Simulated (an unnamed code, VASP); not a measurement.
## Al3N2 in VASP and in the unnamed code

```
Al N
1.0
     5.31382    0.00000    0.00000
     0.00000    2.78628    0.00000
    -0.72014    0.00000    7.79718
Al N
6 4
Direct
  0.75987 0.25000 0.97099
  0.24013 0.75000 0.02901
  0.39826 0.75000 0.71293
  0.89281 0.75000 0.63116
  0.60174 0.25000 0.28707
  0.10719 0.25000 0.36884
  0.32659 0.75000 0.27889
  0.83551 0.75000 0.38134
  0.16449 0.25000 0.61866
  0.67341 0.25000 0.72111
```

Change from the starting cell: the structure that the rattled cell fell into.

Alike in both runs: task single point; functional PBE; k mesh 4 × 6 × 2; occupations gaussian, width 0.1 eV; collinear spin.

```csv
,VASP,unnamed code
version,VASP 6.6.1,unnamed code
potentials or method,"VASP PAW PBE potentials, release 64 (Al, N)","scalar-relativistic, plane waves, PAW"
plane-wave cutoff (eV),600,420
valence electrons in the cell,38,38
```

VASP gave:

* gap on the k mesh at the Fermi level (eV): none
* pressure (GPa): -0.4
* traceless stress, the component that is largest in VASP (GPa): 2.23
* rms of the force components (eV/Å): 0.076
* net moment per atom (μB): 0.00

Question: Which values does the unnamed code return?

Answer: gap on the k mesh at the Fermi level (eV): none; pressure (GPa): -0.1; traceless stress, the component that is largest in VASP (GPa): 2.20; rms of the force components (eV/Å): 0.077; net moment per atom (μB): 0.00.

Atom by atom the forces differ by 0.003 eV/Å (rms over components). A gap of «none» marks a metal or a gap that the smearing closes. The unnamed code's warnings: seeded moment not kept.

The k mesh is coarse, so the values compare programs but aren't converged.

Cost of the runs:

|  | VASP | unnamed code |
| --- | --- | --- |
| wall time | not given | 21 s |
| run on | 1 core | 1 thread |
| processor | virtual AMD Turin | Arm Neoverse V1 |
| launch command | `mpirun -np 1 vasp_std > vasp.out` | `dft run input.yaml --threads 1 --pin off --max-ram 2560MiB --backend cpu --events-out ev --progress --plain --runs-dir out` |

Each time is that of a single run on a shared host, so it is rough. A time includes anything else that the run computed. The unnamed code was a development build. These times show the scale of the cost.
